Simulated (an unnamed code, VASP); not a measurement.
# One calculation of AgCl, two programs

```
CELL_PARAMETERS angstrom
1.85835 -5.51930 0.00000
1.85835 5.51930 0.00000
0.00000 0.00000 3.89770
ATOMIC_POSITIONS crystal
Ag 0.39656 0.60344 0.75000
Ag 0.60344 0.39656 0.25000
Cl 0.86545 0.13455 0.25000
Cl 0.13455 0.86545 0.75000
```

Change from the starting cell: volume scaled by 0.98.

Alike in both runs: task single point; functional PBE; k mesh 9 × 9 × 8; occupations fermi-dirac, width 0.03 eV; no spin polarisation.

```csv
,VASP,unnamed code
version,VASP 6.6.1,unnamed code
potentials or method,"VASP PAW PBE potentials, release 64 (Ag, Cl), cutoff 520 eV","all-electron LAPW, scalar-relativistic"
```

```tsv
	VASP	unnamed code	unnamed code less VASP
pressure (GPa)	2.7	2.9	+0.16
traceless stress, the component that is largest in VASP (GPa)	-0.15	-0.20	-0.048
rms of the force components (eV/Å)	0.008	0.010	+0.0021
```

Atom by atom the forces differ by 0.002 eV/Å (rms over components). The unnamed code ran all-electron here, and VASP with PAW potentials.

How long it took:

- unnamed code: 83 s of wall time on 1 thread of an Intel Xeon Platinum 8488C (Sapphire Rapids), started by `dft run input.yaml --threads 1 --pin off --max-ram 6144MiB --backend cpu --events-out ev --progress --plain --runs-dir out`.

Each run was timed once on a shared host, so it is rough. A time includes anything else that the run computed. The unnamed code was a development build.
